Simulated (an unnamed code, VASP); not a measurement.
**Be: VASP beside the unnamed code**

```xyz
2
Lattice="2.1772 0.0000 0.0000 -1.0886 1.8855 0.0000 0.0000 0.0000 3.4417" Properties=species:S:1:pos:R:3 pbc="T T T"
Be    0.0000    1.2570    0.8604
Be    1.0886    0.6285    2.5812
```

Change from the starting cell: mode 4 frozen in at +0.000 Å, equal normal strain along x, y and z -0.0167.

Alike in both runs: task single point; functional PBE; dispersion D3(BJ); k mesh 24 × 24 × 12; occupations gaussian, width 0.15 eV; no spin polarisation.

|  | VASP | unnamed code |
| --- | --- | --- |
| version | VASP 6.6.1 | unnamed code |
| potentials or method | VASP PAW PBE potentials, release 64 (Be) | scalar-relativistic, plane waves, PAW |
| plane-wave cutoff (eV) | 520 | 520 |
| valence electrons in the cell | 4 | 4 |

The unnamed code gave:

| Item | Value |
| --- | --- |
| gap on the k mesh at the Fermi level (eV) | none |
| pressure (GPa) | 7.4 |
| traceless stress, the component that is largest in VASP (GPa) | 0.03 |

**Question.** Which values does VASP return?

**Answer.** gap on the k mesh at the Fermi level (eV): none; pressure (GPa): 7.6; traceless stress, the component that is largest in VASP (GPa): 0.06.

A gap of «none» marks a metal or a gap that the smearing closes.

How long it took:

- unnamed code: 3.2 s of wall time on 1 thread of an Arm Neoverse V1, started by `dft run input.yaml --threads 1 --pin off --max-ram 2048MiB --backend cpu --events-out ev --progress --plain --runs-dir out`.

Each run was timed once on a host shared with other jobs, which can slow it. A time includes anything else that the run computed. The unnamed code was a development build. These times show the scale of the cost.
